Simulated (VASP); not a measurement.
# Cd4SeS3 (I-42m) in VASP: notebook

The runs below take Cd4SeS3 through single point, with r2SCAN, PBE.

All numbers are computed with VASP 6.6.1; they aren't measurements. Logs are shortened: lines on timing, memory, paths and dates and some standing lists are left out, and cuts for length are marked.

## Step 1: The cell of the first run

It takes space group I-42m (No. 121, tetragonal). Conventional cell: a = 5.993 Å, b = 5.993 Å, c = 11.977 Å, α = 90.00°, β = 90.00°, γ = 90.00°. Within 3.4 Å of Cd (site symmetry m) lie 3 S at 2.57 to 2.58 Å and 1 Se at 2.66 Å. Se (site symmetry -42m) has 4 Cd at 2.66 Å within 3.5 Å. Within 3.4 Å of S (site symmetry -4) lie 4 Cd at 2.58 Å. S (site symmetry -42m) has 4 Cd at 2.57 Å within 3.4 Å.

## Step 2: Single point, r2SCAN

POSCAR reads:

```
Cd4SeS3
1.0
   -2.9965952453      2.9965952453      5.9887395071
    2.9965952453     -2.9965952453      5.9887395071
    2.9965952453      2.9965952453     -5.9887395071
Cd Se S
4 1 3
Direct
    0.6148909089      0.6148909089      0.4856535621
    0.1292373468      0.1292373468      0.5143464379
    0.3851090911      0.8707626532      0.0000000000
    0.8707626532      0.3851090911      0.0000000000
    0.0000000000      0.0000000000      0.0000000000
    0.2500000000      0.7500000000      0.5000000000
    0.7500000000      0.2500000000      0.5000000000
    0.5000000000      0.5000000000      0.0000000000
```

INCAR.step1 reads:

```
PREC = Accurate
ENCUT = 550
ISMEAR = 0
SIGMA = 0.02
LREAL = F
LASPH = T
NELM = 120
NBANDS = 46
GGA = PE
ALGO = Normal
EDIFF = 1E-5
LWAVE = T
LCHARG = F
GGA_COMPAT = F
```

INCAR.step2 reads:

```
PREC = Accurate
ENCUT = 550
EDIFF = 1E-6
ISMEAR = 0
SIGMA = 0.02
LREAL = F
LASPH = T
NELM = 120
ALGO = Normal
ISIF = 2
LWAVE = F
LCHARG = F
METAGGA = R2SCAN
LMIXTAU = T
NBANDS = 46
ISTART = 1
GGA_COMPAT = F
```

KPOINTS reads:

```
regular mesh
0
Gamma
  6 6 6
```

Potentials or basis: VASP PAW PBE potentials, release 64 (Cd, Se, S).

Started as:

```console
> cat potpaw_PBE.64/Cd/POTCAR potpaw_PBE.64/Se/POTCAR potpaw_PBE.64/S/POTCAR > POTCAR
> cp INCAR.step1 INCAR
> mpirun -np 1 vasp_std > vasp.out
> cp INCAR.step2 INCAR
> mpirun -np 1 vasp_std > vasp.out
```

OUTCAR:

```text
PREC = Accurate
   ENCUT = 550
   EDIFF = 1E-6
   ISMEAR = 0
   LREAL = F
   LASPH = T
   NELM = 120
   ISIF = 2
   METAGGA = R2SCAN
   ISTART = 1

 ion  position               nearest neighbor table
   1  0.615  0.615  0.486-   8 2.57   7 2.58   6 2.58   5 2.66
   2  0.129  0.129  0.514-   8 2.57   7 2.58   6 2.58   5 2.66
   3  0.385  0.871  0.000-   8 2.57   7 2.58   6 2.58   5 2.66
   4  0.871  0.385  0.000-   8 2.57   6 2.58   7 2.58   5 2.66
   5  0.000  0.000  0.000-   3 2.66   4 2.66   1 2.66   2 2.66
   6  0.250  0.750  0.500-   2 2.58   3 2.58   4 2.58   1 2.58
   7  0.750  0.250  0.500-   2 2.58   4 2.58   3 2.58   1 2.58
   8  0.500  0.500  0.000-   1 2.57   3 2.57   4 2.57   2 2.57

  LATTYP: Found a body centered tetragonal cell.
 ALAT       =     5.9931904906
 C/A-ratio  =     1.9985146531

  Lattice vectors:

 A1 = (  -2.9965952453,   2.9965952453,   5.9887395071)
 A2 = (   2.9965952453,  -2.9965952453,   5.9887395071)
 A3 = (   2.9965952453,   2.9965952453,  -5.9887395071)

Analysis of symmetry for initial positions (statically):
=====================================================================
 Subroutine PRICEL returns:
 Original cell was already a primitive cell.

 Routine SETGRP: Setting up the symmetry group for a
 body centered tetragonal supercell.

 Subroutine GETGRP returns: Found  8 space group operations
 (whereof  8 operations were pure point group operations)
 out of a pool of 16 trial point group operations.

The static configuration has the point symmetry D_2d.

Analysis of symmetry for dynamics (positions and initial velocities):
=====================================================================
 Subroutine PRICEL returns:
 Original cell was already a primitive cell.

 Routine SETGRP: Setting up the symmetry group for a
 body centered tetragonal supercell.

 Subroutine GETGRP returns: Found  8 space group operations
 (whereof  8 operations were pure point group operations)
 out of a pool of 16 trial point group operations.

The dynamic configuration has the point symmetry D_2d.

 Subroutine INISYM returns: Found  8 space group operations
 (whereof  8 operations are pure point group operations),
 and found     1 'primitive' translations

----------------------------------------------------------------------------------------
[... 108 lines left out ...]
   NSW    =      0    number of steps for IOM
   IBRION =     -1    ionic relax: 0-MD 1-quasi-New 2-CG
   NFREE  =      0    steps in history (QN), initial steepest desc. (CG)
   ISIF   =      2    stress and relaxation
   ISYM   =      2    0-nonsym 1-usesym 2-fastsym
   POTIM  = 0.5000    time-step for ionic-motion
   TEBEG  =    0.0;   TEEND  =   0.0 temperature during run
   PSTRESS=    0.0 pullay stress
   NELECT =      72.0000    total number of electrons
   NUPDOWN=      -1.0000    fix difference up-down
   EMIN   =  10.00;   EMAX   =-10.00  energy-range for DOS
   EFERMI =   0.00;   METHOD = LEGACY
   ISMEAR =     0;   SIGMA  =   0.02  broadening in eV -4-tet -1-fermi 0-gaus
   EFERMI_NEDOS =   21; number of points for ismear=-14 and -15
   IALGO  =     38    algorithm
   IMIX   =      4    mixing-type and parameters
     AMIX     =   0.40;   BMIX     =  1.00
     AMIX_MAG =   1.60;   BMIX_MAG =  1.00
  volume/ion in A,a.u.               =      26.89       181.45
  Fermi-wavevector in a.u.,A,eV,Ry     =   1.136672  2.147998 17.579041  1.292023
  Thomas-Fermi vector in A             =   2.273377
   LORBIT       =      0    0 simple, 1 ext, 2 COOP (PROOUT), +10 PAW based schemes
   METAGGA = R2SCAN    functional components
   LHFCALC =     F    Hartree Fock is set to
   AEXX    =    0.0000 exact exchange contribution
   IVDW    =     0    specifies the selected vdW correction
   LEPSILON=     F    determine dielectric tensor
   LRPA    =     F    only Hartree local field effects (RPA)
 non-spin polarized calculation
 Gauss-broadening in eV      SIGMA  =   0.02
  energy-cutoff  :      550.00
  volume of cell :      215.11
 maximum number of plane-waves:      6371
   NGX = 29   NGY = 29   NGZ = 29

 number of electron      71.9999997 magnetization

 Free energy of the ion-electron system (eV)
  ---------------------------------------------------
  ext. energy  EPLUGINS =         0.00000000
  ---------------------------------------------------
  free energy    TOTEN  =      -124.93555991 eV

  energy without entropy =     -124.93555991  energy(sigma->0) =     -124.93555991

 E-fermi :   0.6504     XC(G=0):  -9.4200

 val. band max:        0.5525749217   @ k =   0.0000   0.0000   0.0000
 cond. band min:       1.8842424782   @ k =   0.0000   0.0000   0.0000
 fundamental gap:      1.3316675565
 Fermi energy:         0.6504363980

 k-point     1 :       0.0000    0.0000    0.0000
  band No.  band energies     occupation
      1     -12.0782      2.00000
      2     -11.6129      2.00000
      3     -11.5906      2.00000
      4     -11.5609      2.00000
      5      -7.3189      2.00000
      6      -7.3186      2.00000
[... 1165 lines left out ...]
     45       7.8171      0.00000
     46       7.9204      0.00000

 [... further k-points ...]

------------------------ aborting loop because EDIFF is reached ----------------------------------------

  FORCE on cell =-STRESS in cart. coord.  units (eV):
  Direction    XX          YY          ZZ          XY          YZ          ZX
  --------------------------------------------------------------------------------------
  -------------------------------------------------------------------------------------
  Total       -1.5725645     -1.5725645     -1.5698252      0.0000000     -0.0000000      0.0000000
  in kB      -11.7129814    -11.7129814    -11.6925782      0.0000000     -0.0000000      0.0000000
  external PRESSURE =     -11.7061804 kB  Pullay stress =       0.0000000 kB

 VOLUME and BASIS-vectors are now :
 -----------------------------------------------------------------------------
  energy-cutoff  :      550.00
  volume of cell :      215.11
      direct lattice vectors                 reciprocal lattice vectors
    -2.996595245  2.996595245  5.988739507     0.000000000  0.166856035  0.083490023
     2.996595245 -2.996595245  5.988739507     0.166856035  0.000000000  0.083490023
     2.996595245  2.996595245 -5.988739507     0.166856035  0.166856035  0.000000000

 POSITION                                       TOTAL-FORCE (eV/Angst)
 -----------------------------------------------------------------------------------
      1.45531      1.45531      4.45639         0.002605      0.002605     -0.000905
      1.54129      1.54129     -1.53235        -0.002605     -0.002605     -0.000905
      1.45531     -1.45531      7.52109         0.002605     -0.002605      0.000905
     -1.45531      1.45531      7.52109        -0.002605      0.002605      0.000905
      0.00000      0.00000      0.00000         0.000000      0.000000     -0.000000
      2.99660      0.00000      2.99437         0.000000      0.000000     -0.000000
      0.00000      2.99660      2.99437         0.000000      0.000000     -0.000000
      0.00000      0.00000      5.98874         0.000000      0.000000     -0.000000
 -----------------------------------------------------------------------------------
    total drift:                               -0.000001     -0.000001     -0.000001

  FREE ENERGIE OF THE ION-ELECTRON SYSTEM (eV)
  ---------------------------------------------------
  free  energy   TOTEN  =      -124.9355599109 eV

  energy  without entropy=     -124.9355599109  energy(sigma->0) =     -124.93555991
```

OUTCAR.step1:

```text
PREC = Accurate
   ENCUT = 550
   ISMEAR = 0
   LREAL = F
[... 1421 lines left out ...]
      0.00000      0.00000      0.00000         0.000000     -0.000000      0.000000
      2.99660      0.00000      2.99437         0.000000     -0.000000      0.000000
      0.00000      2.99660      2.99437        -0.000000     -0.000000      0.000000
      0.00000      0.00000      5.98874         0.000000     -0.000000      0.000000
 -----------------------------------------------------------------------------------
    total drift:                               -0.000001     -0.000001     -0.000001

  FREE ENERGIE OF THE ION-ELECTRON SYSTEM (eV)
  ---------------------------------------------------
  free  energy   TOTEN  =       -23.9143732331 eV

  energy  without entropy=      -23.9143732331  energy(sigma->0) =      -23.91437323
```

It took 31 min on 1 thread of Intel Xeon 8259CL, shared host; peak memory 0.65 GiB.

Results:

```
Free energy            : -124.9356 eV
Pressure               : -1.2 GPa
Largest force          : 0.004 eV/Å
Band gap on the k mesh : 1.33 eV
```

Forces in eV/Å, atoms in the order of the input:
```
Cd   0.003  0.003 -0.001
Cd  -0.003 -0.003 -0.001
Cd   0.003 -0.003  0.001
Cd  -0.003  0.003  0.001
Se   0.000  0.000  0.000
S    0.000  0.000  0.000
S    0.000  0.000  0.000
S    0.000  0.000  0.000
```

Levels at points of the mesh, in eV from the valence-band top:
```csv
k point,band 34,band 35,band 36,band 37,band 38,band 39
"(0.00, 0.00, 0.00)",0.00,0.00,0.00,1.33,3.80,4.51
"(0.50, 0.00, 0.00)",-1.21,-0.81,-0.59,4.01,4.04,5.06
"(0.50, 0.50, 0.00)",-0.67,-0.57,-0.51,3.17,3.28,4.45
"(0.50, 0.50, 0.50)",-1.09,-0.80,-0.80,3.67,3.79,3.83
```

Caveat: the PAW data sets were made with another functional, which shifts forces and pressure a little.

## Step 3: Single point, PBE

This run uses another cell than the first one, of 27.06 Å³/atom.

INCAR reads:

```
SYSTEM = Cd4SeS3
PREC = Accurate
ENCUT = 500
EDIFF = 1E-6
ISMEAR = 0
SIGMA = 0.15
LREAL = .FALSE.
LASPH = .TRUE.
NELM = 120
ALGO = Normal
ISIF = 2
LWAVE = .FALSE.
LCHARG = .FALSE.
GGA = PE
NBANDS = 46
GGA_COMPAT = .FALSE.
```

KPOINTS reads:

```
regular mesh
0
G
  3 3 3
  0 0 0
```

POSCAR reads:

```
Cd4SeS3
1.0
   -2.9904196104      2.9904196104      6.0509429456
    2.9904196104     -2.9904196104      6.0509429456
    2.9904196104      2.9904196104     -6.0509429456
Cd Se S
4 1 3
Direct
    0.3856033509      0.8709103478      0.0000000000
    0.8709103478      0.3856033509      0.0000000000
    0.6143966491      0.6143966491      0.4853069968
    0.1290896522      0.1290896522      0.5146930032
    0.0000000000      0.0000000000      0.0000000000
    0.5000000000      0.5000000000      0.0000000000
    0.7500000000      0.2500000000      0.5000000000
    0.2500000000      0.7500000000      0.5000000000
```

Potentials or basis: VASP PAW PBE potentials, release 64 (Cd, Se, S).

Started as:

```console
> cat potpaw_PBE.64/Cd/POTCAR potpaw_PBE.64/Se/POTCAR potpaw_PBE.64/S/POTCAR > POTCAR
> mpirun -np 1 vasp_std > vasp.out
```

It took 2.2 min on 1 thread of Intel Xeon (Emerald Rapids), shared host; peak memory 0.42 GiB.

The run converged. Its results:

```yaml
Free_energy: -23.8979 eV
Pressure: 0.0 GPa
Largest_force: 0.030 eV/Å
Band_gap_on_the_k_mesh: 0.86 eV
```

Forces in eV/Å, atoms in the order of the input:
```
Cd   0.003 -0.003 -0.029
Cd  -0.003  0.003 -0.029
Cd   0.003  0.003  0.029
Cd  -0.003 -0.003  0.029
Se   0.000  0.000  0.000
S    0.000  0.000  0.000
S    0.000  0.000  0.000
S    0.000  0.000  0.000
```

Stress tensor (GPa, compression positive):
```
 0.06  0.00  0.00
 0.00  0.06  0.00
 0.00  0.00 -0.20
```

Levels at points of the mesh, in eV from the valence-band top:
```csv
k point,band 33,band 34,band 35,band 36,band 37,band 38,band 39,band 40
"(0.00, 0.00, 0.00)",-1.66,-0.04,0.00,0.00,0.86,3.53,4.14,5.03
```
